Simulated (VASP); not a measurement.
A run of VASP 6.6.1 is set up as follows.

File INCAR:

```
SYSTEM = WS2
  PREC = Accurate
  ENCUT = 520
  EDIFF = 1E-6
  ISMEAR = 0
  SIGMA = 0.01
  LREAL = .FALSE.
  LASPH = .TRUE.
  NELM = 80
  ALGO = Normal
  ISIF = 2
  LWAVE = .FALSE.
  LCHARG = .TRUE.
  LDIPOL = .TRUE.
  IDIPOL = 3
  DIPOL = 0.5 0.5 0.292
  GGA = PE
  LELF = .TRUE.
  LVHAR = .TRUE.
  LVACPOTAV = .TRUE.
  NBANDS = 20
```

The input KPOINTS:

```
Automatic mesh
0
G
  9 9 1
  0 0 0
```

File POSCAR:

```
WS2
1.0
    3.1803123180      0.0000000000      0.0000000000
   -1.5901561590      2.7542312593      0.0000000000
    0.0000000000      0.0000000000     30.8325707176
W S
1 2
Direct
    0.3333333333      0.6666666667      0.2918991116
    0.6666666667      0.3333333333      0.3424814092
    0.6666666667      0.3333333333      0.2413168140
```

Potentials or basis: VASP PAW PBE potentials, release 64 (W_sv, S).

Run with:

```console
$ cat potpaw_PBE.64/W_sv/POTCAR potpaw_PBE.64/S/POTCAR > POTCAR
$ mpirun -np 1 vasp_std > vasp.out
```

(1) Predict the largest force.

(2) Predict the band gap on the k mesh.

## Answers

(1) 0.284 eV/Å.

(2) 1.81 eV.

Caveat: spin-orbit coupling is left out, which moves the levels of the heavy elements.

Time and hardware: the PBE single point behind this (3 atoms in its input) took 1.9 min (wall time) on one MPI rank of Intel Xeon Platinum 8488C (Sapphire Rapids). The host was shared with other jobs, which can slow a run.
